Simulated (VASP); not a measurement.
# Li2H (Pmmn) in VASP: notebook

Runs on Li2H. Level: PBE. Tasks: single point, relaxation of cell and atoms.

All numbers are computed with VASP 6.6.1; they aren't measurements. Logs are shortened: lines on timing, memory, paths and dates and some standing lists are left out, and cuts for length are marked.

### 1 The cell of the first run

It takes space group Pmmn (No. 59, orthorhombic). Conventional cell: a = 2.836 Å, b = 4.154 Å, c = 5.988 Å, α = 90.00°, β = 90.00°, γ = 90.00°. Li (site symmetry mm2) has 4 H at 1.92 to 2.08 Å within 2.5 Å. Li (site symmetry mm2) has 2 H at 2.03 Å and 11 Li at 2.75 to 3.07 Å within 3.1 Å. Within 2.5 Å of H (site symmetry mm2) lie 6 Li at 1.92 to 2.08 Å.

### 2 Single point, PBE

INCAR reads:

```
ALGO = Normal
EDIFF = 1E-7
ENCUT = 520
GGA = PE
ISIF = 2
ISMEAR = 0
LASPH = T
LCHARG = F
LREAL = F
LWAVE = F
NBANDS = 16
NELM = 100
PREC = Accurate
SIGMA = 0.1
```

KPOINTS reads:

```
k-points
0
Gamma
  6 4 4
```

POSCAR reads:

```
Li2H
1.0
    2.8356783591      0.0000000000      0.0000000000
    0.0000000000      4.1542273734      0.0000000000
    0.0000000000      0.0000000000      5.9881061380
Li H
4 2
Direct
    0.5000000000      0.0000000000      0.3940519421
    0.0000000000      0.5000000000      0.1473092313
    0.5000000000      0.0000000000      0.8526907687
    0.0000000000      0.5000000000      0.6059480579
    0.5000000000      0.5000000000      0.3906119803
    0.0000000000      0.0000000000      0.6093880197
```

Potentials or basis: VASP PAW PBE potentials, release 64 (Li_sv, H).

On the command line:

```console
cat potpaw_PBE.64/Li_sv/POTCAR potpaw_PBE.64/H/POTCAR > POTCAR
mpirun -np 1 vasp_std > vasp.out
```

OUTCAR:

```text
EDIFF = 1E-7
   ENCUT = 520
   GGA = PE
   ISIF = 2
   ISMEAR = 0
   LASPH = T
   LREAL = F
   NELM = 100
   PREC = Accurate

 ion  position               nearest neighbor table
   1  0.500  0.000  0.394-
   2  0.000  0.500  0.147-
   3  0.500  0.000  0.853-
   4  0.000  0.500  0.606-
   5  0.500  0.500  0.391-
   6  0.000  0.000  0.609-

  LATTYP: Found a simple orthorhombic cell.
 ALAT       =     2.8356783591
 B/A-ratio  =     1.4649853923
 C/A-ratio  =     2.1117014625

  Lattice vectors:

 A1 = (   2.8356783591,   0.0000000000,   0.0000000000)
 A2 = (   0.0000000000,   4.1542273734,   0.0000000000)
 A3 = (   0.0000000000,   0.0000000000,   5.9881061380)

Analysis of symmetry for initial positions (statically):
=====================================================================
 Subroutine PRICEL returns:
 Original cell was already a primitive cell.

 Routine SETGRP: Setting up the symmetry group for a
 simple orthorhombic supercell.

 Subroutine GETGRP returns: Found  8 space group operations
 (whereof  4 operations were pure point group operations)
 out of a pool of  8 trial point group operations.

The static configuration has the point symmetry C_2v.
 The point group associated with its full space group is D_2h.

Analysis of symmetry for dynamics (positions and initial velocities):
=====================================================================
 Subroutine PRICEL returns:
 Original cell was already a primitive cell.

 Routine SETGRP: Setting up the symmetry group for a
 simple orthorhombic supercell.

 Subroutine GETGRP returns: Found  8 space group operations
 (whereof  4 operations were pure point group operations)
 out of a pool of  8 trial point group operations.

The dynamic configuration has the point symmetry C_2v.
 The point group associated with its full space group is D_2h.

 Subroutine INISYM returns: Found  8 space group operations
 (whereof  4 operations are pure point group operations),
 and found     1 'primitive' translations

----------------------------------------------------------------------------------------

[... 100 lines left out ...]
   EDIFF  = 0.1E-06   stopping-criterion for ELM
   LREAL  =      F    real-space projection
   EDIFFG = 0.1E-05   stopping-criterion for IOM
   NSW    =      0    number of steps for IOM
   IBRION =     -1    ionic relax: 0-MD 1-quasi-New 2-CG
   NFREE  =      0    steps in history (QN), initial steepest desc. (CG)
   ISIF   =      2    stress and relaxation
   ISYM   =      2    0-nonsym 1-usesym 2-fastsym
   POTIM  = 0.5000    time-step for ionic-motion
   TEBEG  =    0.0;   TEEND  =   0.0 temperature during run
   PSTRESS=    0.0 pullay stress
   NELECT =      14.0000    total number of electrons
   NUPDOWN=      -1.0000    fix difference up-down
   EMIN   =  10.00;   EMAX   =-10.00  energy-range for DOS
   EFERMI =   0.00;   METHOD = LEGACY
   ISMEAR =     0;   SIGMA  =   0.10  broadening in eV -4-tet -1-fermi 0-gaus
   EFERMI_NEDOS =   21; number of points for ismear=-14 and -15
   IALGO  =     38    algorithm
   IMIX   =      4    mixing-type and parameters
     AMIX     =   0.40;   BMIX     =  1.00
     AMIX_MAG =   1.60;   BMIX_MAG =  1.00
  volume/ion in A,a.u.               =      11.76        79.34
  Fermi-wavevector in a.u.,A,eV,Ry     =   0.954931  1.804558 12.407057  0.911893
  Thomas-Fermi vector in A             =   2.083722
   LORBIT       =      0    0 simple, 1 ext, 2 COOP (PROOUT), +10 PAW based schemes
   GGA     = PE    functional components
   LHFCALC =     F    Hartree Fock is set to
   AEXX    =    0.0000 exact exchange contribution
   IVDW    =     0    specifies the selected vdW correction
   LEPSILON=     F    determine dielectric tensor
   LRPA    =     F    only Hartree local field effects (RPA)
 non-spin polarized calculation
 Gauss-broadening in eV      SIGMA  =   0.10
  energy-cutoff  :      520.00
  volume of cell :       70.54
 maximum number of plane-waves:      1939
 NGX is ok and might be reduce to    24

 number of electron      13.9999993 magnetization

 Free energy of the ion-electron system (eV)
  ---------------------------------------------------
  ext. energy  EPLUGINS =         0.00000000
  ---------------------------------------------------
  free energy    TOTEN  =       -15.82801941 eV

  energy without entropy =      -15.82336015  energy(sigma->0) =      -15.82568978

 E-fermi :   1.6918     XC(G=0):  -7.7958

 val. band max:        1.5858812170   @ k =   0.3333   0.5000   0.5000
 cond. band min:       1.7121083618   @ k =   0.3333   0.2500   0.0000
 fundamental gap:      0.1262271448
 Fermi energy:         1.6918319151

 k-point     1 :       0.0000    0.0000    0.0000
  band No.  band energies     occupation
      1     -45.0134      2.00000
      2     -44.9761      2.00000
      3     -44.9567      2.00000
      4     -44.9502      2.00000
      5      -5.3006      2.00000
      6      -2.6072      2.00000
[... 433 lines left out ...]
      3     -44.9416      2.00000
      4     -44.9416      2.00000
      5      -2.5917      2.00000
      6      -2.5917      2.00000
[... 8 lines left out ...]
     15      10.9653      0.00000
     16      10.9653      0.00000

 [... further k-points ...]

------------------------ aborting loop because EDIFF is reached ----------------------------------------

  FORCE on cell =-STRESS in cart. coord.  units (eV):
  Direction    XX          YY          ZZ          XY          YZ          ZX
  --------------------------------------------------------------------------------------
  -------------------------------------------------------------------------------------
  Total       -0.1043741     -0.0274589      0.0135039      0.0000000      0.0000000      0.0000000
  in kB       -2.3706452     -0.6236735      0.3067126      0.0000000      0.0000000      0.0000000
  external PRESSURE =      -0.8958687 kB  Pullay stress =       0.0000000 kB

 VOLUME and BASIS-vectors are now :
 -----------------------------------------------------------------------------
  energy-cutoff  :      520.00
  volume of cell :       70.54
      direct lattice vectors                 reciprocal lattice vectors
     2.835678359  0.000000000  0.000000000     0.352649304  0.000000000  0.000000000
     0.000000000  4.154227373  0.000000000     0.000000000  0.240718649  0.000000000
     0.000000000  0.000000000  5.988106138     0.000000000  0.000000000  0.166997708

 POSITION                                       TOTAL-FORCE (eV/Angst)
 -----------------------------------------------------------------------------------
      1.41784      0.00000      2.35962         0.000000      0.000000      0.000723
      0.00000      2.07711      0.88210         0.000000      0.000000     -0.002644
      1.41784      0.00000      5.10600         0.000000      0.000000      0.002644
      0.00000      2.07711      3.62848         0.000000      0.000000     -0.000723
      1.41784      2.07711      2.33903         0.000000      0.000000      0.030860
      0.00000      0.00000      3.64908         0.000000      0.000000     -0.030860
 -----------------------------------------------------------------------------------
    total drift:                                0.000000      0.000000      0.000000

  FREE ENERGIE OF THE ION-ELECTRON SYSTEM (eV)
  ---------------------------------------------------
  free  energy   TOTEN  =       -15.8280194073 eV

  energy  without entropy=      -15.8233601528  energy(sigma->0) =      -15.82568978
```

OSZICAR:

```text
N       E                     dE             d eps       ncg     rms          rms(c)
DAV:   1     0.592221921894E+02    0.59222E+02   -0.62373E+03  1152   0.897E+02
DAV:   2    -0.247735663115E+01   -0.61700E+02   -0.59119E+02  1376   0.224E+02
DAV:   3    -0.163295645596E+02   -0.13852E+02   -0.13686E+02  2272   0.518E+01
DAV:   4    -0.165921132143E+02   -0.26255E+00   -0.26247E+00  1432   0.134E+01
DAV:   5    -0.165985590548E+02   -0.64458E-02   -0.64455E-02  1888   0.169E+00    0.417E+00
DAV:   6    -0.159934270406E+02    0.60513E+00   -0.28348E-01  1504   0.232E+00    0.203E+00
DAV:   7    -0.158201227275E+02    0.17330E+00   -0.39482E-01  1584   0.270E+00    0.383E-01
DAV:   8    -0.158274983743E+02   -0.73756E-02   -0.50619E-02  1488   0.116E+00    0.161E-01
DAV:   9    -0.158279641285E+02   -0.46575E-03   -0.22869E-03  1608   0.286E-01    0.531E-02
DAV:  10    -0.158280237540E+02   -0.59626E-04   -0.34613E-04  1712   0.822E-02    0.248E-02
DAV:  11    -0.158280194066E+02    0.43474E-05   -0.89552E-06  1640   0.218E-02    0.442E-03
DAV:  12    -0.158280198181E+02   -0.41146E-06   -0.24407E-06  1632   0.119E-02    0.151E-03
DAV:  13    -0.158280194987E+02    0.31934E-06   -0.17053E-07  1504   0.328E-03    0.723E-04
DAV:  14    -0.158280193164E+02    0.18236E-06   -0.27369E-08   872   0.126E-03    0.350E-04
DAV:  15    -0.158280194073E+02   -0.90934E-07   -0.34626E-09   832   0.529E-04
   1 F= -.15828019E+02 E0= -.15825690E+02  d E =-.465925E-02
```

stdout:

```text
POSCAR found type information on POSCAR LiH
 POSCAR found :  2 types and       6 ions
 scaLAPACK will be used
 LDA part: xc-table for (Slater+PW92), standard interpolation
 POSCAR, INCAR and KPOINTS ok, starting setup
 FFT: planning ... GRIDC
 FFT: planning ... GRID_SOFT
 FFT: planning ... GRID
 WAVECAR not read
 entering main loop
```

It took 21 s on 1 thread of AMD EPYC 9R45 (Zen 5), shared host; peak memory 0.16 GiB.

Results:

| Quantity | Value |
| --- | --- |
| Free energy | -15.8280 eV |
| Largest force | 0.031 eV/Å |
| Band gap on the k mesh | zero (bands 7 and 8 overlap by 4.22 eV) |

Forces on the atoms (eV/Å):
```
Li   0.000  0.000  0.001
Li   0.000  0.000 -0.003
Li   0.000  0.000  0.003
Li   0.000  0.000 -0.001
H    0.000  0.000  0.031
H    0.000  0.000 -0.031
```

Caveat: the k points lie up to 0.38 Å⁻¹ apart, too coarse for converged energies and pressures of a metal; the cutoff is under 1.25 times the usual one of these potentials, so pressure, stress and relaxed cells hold a basis-set (Pulay) error.

### 3 Single point, PBE

INCAR reads:

```
PREC = Accurate
ENCUT = 520
EDIFF = 1E-6
ISMEAR = 0
SIGMA = 0.1
LREAL = False
LASPH = True
NELM = 80
ALGO = Normal
ISIF = 2
LWAVE = False
LCHARG = False
GGA = PE
NBANDS = 16
```

KPOINTS reads:

```
Automatic mesh
0
Gamma
  14 10 6
```

POSCAR reads:

```
Li2H
1.0
    2.8228844800      0.0000000000      0.0000000000
    0.0000000000      4.1771411913      0.0000000000
    0.0000000000      0.0000000000      5.9846489786
Li H
4 2
Direct
    0.5000000000      0.0000000000      0.3933023466
    0.0000000000      0.5000000000      0.1468004337
    0.5000000000      0.0000000000      0.8531995663
    0.0000000000      0.5000000000      0.6066976534
    0.5000000000      0.5000000000      0.3898066524
    0.0000000000      0.0000000000      0.6101933476
```

Potentials or basis: VASP PAW PBE potentials, release 64 (Li_sv, H).

On the command line:

```console
cat potpaw_PBE.64/Li_sv/POTCAR potpaw_PBE.64/H/POTCAR > POTCAR
mpirun -np 1 vasp_std > vasp.out
```

It took 1.7 min on 1 thread of AMD EPYC 9R45 (Zen 5), shared host; peak memory 0.26 GiB.

The run converged. Its results:

| Property | Result |
| --- | --- |
| Free energy | -15.8424 eV |
| Largest force | 0.006 eV/Å |
| Band gap on the k mesh | zero (bands 7 and 8 overlap by 4.25 eV) |

Forces on the atoms (eV/Å):
```
Li   0.000  0.000 -0.002
Li   0.000  0.000  0.002
Li   0.000  0.000 -0.002
Li   0.000  0.000  0.002
H    0.000  0.000  0.006
H    0.000  0.000 -0.006
```

Levels at points of the mesh, in eV from the Fermi level:
```
           k point  band 5  band 6  band 7  band 8  band 9  band 10
(0.00, 0.00, 0.00)   -6.86   -4.19   -1.84    0.80    1.63     5.07
(0.50, 0.00, 0.00)   -4.17   -4.17    1.18    1.18    2.29     2.29
(0.00, 0.50, 0.00)   -5.75   -5.75   -1.19   -1.19    2.59     2.59
(0.50, 0.50, 0.00)   -4.16   -4.16    2.69    2.69    2.73     2.73
(0.00, 0.00, 0.50)   -6.78   -4.59   -1.35    1.33    2.37     2.62
(0.50, 0.00, 0.50)   -4.10   -4.10    0.21    0.21    3.94     3.94
(0.00, 0.50, 0.50)   -5.72   -5.72   -1.56   -1.56    4.58     4.58
(0.50, 0.50, 0.50)   -4.10   -4.10    1.12    1.12    2.75     2.75
```

Caveat: the cutoff is under 1.25 times the usual one of these potentials, so pressure, stress and relaxed cells hold a basis-set (Pulay) error.

(Continued in part 2 of 2.)

The gap in the log of VASP goes by the Fermi energy; the results here count the filled bands.